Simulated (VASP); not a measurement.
Set up this calculation in VASP 6.6.1, as the native input.

```
Task                   : single point
Functional             : PBE
Dispersion             : D3(BJ)
Potentials or basis    : VASP PAW PBE potentials, release 64 (W_sv, S)
Cutoff                 : 400 eV
k mesh                 : 12 × 12 × 1
Occupations            : gaussian, width 0.02 eV
Spin                   : no spin polarisation
Dipole correction      : yes
Further INCAR settings : ALGO = Normal; EDIFF = 1e-06; NBANDS = 20; NELMDL = -8
```

The structure of WS2 lies in POSCAR:

```
WS2
1.0
    3.2860000000      0.0000000000      0.0000000000
   -1.6430000000      2.8457594768      0.0000000000
    0.0000000000      0.0000000000     32.0000000000
W S
1 2
Direct
    0.0000000000      0.0000000000      0.5000000000
    0.3333333333      0.6666666667      0.5466875000
    0.3333333333      0.6666666667      0.4533125000
```

The input as run:

INCAR

```
ALGO     = Normal         # electronic algorithm
DIPOL    = 0.5 0.5 0.500
EDIFF    = 1E-6           # SCF threshold, eV
ENCUT    = 400            # plane-wave cutoff, eV
GGA      = PE             # functional
GGA_COMPAT= F            
IDIPOL   = 3            
ISIF     = 2              # what is computed and relaxed
ISMEAR   = 0              # smearing method
IVDW     = 12             # dispersion correction
LASPH    = T              # aspherical terms in the spheres
LCHARG   = T              # write CHGCAR
LDIPOL   = T            
LELF     = T              # ELF
LREAL    = F              # projectors in reciprocal space
LVACPOTAV= T            
LVHAR    = T            
LWAVE    = F              # write WAVECAR
NBANDS   = 20             # bands
NELM     = 120            # most SCF steps
NELMDL   = -8           
PREC     = Accurate       # precision mode
SIGMA    = 0.02           # smearing width, eV
```

KPOINTS

```
k-points
0
Gamma
  12 12 1
```

Potentials or basis: VASP PAW PBE potentials, release 64 (W_sv, S).

The run is started by

```bash
$ cat potpaw_PBE.64/W_sv/POTCAR potpaw_PBE.64/S/POTCAR > POTCAR
$ mpirun -np 1 vasp_std > vasp.out
```

Results of the run:

The largest force is 0.800 eV/Å and the band gap on the k mesh is 0.80 eV (least direct gap 1.36 eV). The dispersion energy per atom is -0.290 eV and the ionisation potential of the upper face is 5.40 eV.

Caveat: spin-orbit coupling is left out, which moves the levels of the heavy elements.

Wall time 2.6 min on 1 thread of Intel(R) Xeon(R) Processor (Emerald Rapids), with other jobs on the host, peak memory 0.36 GiB.
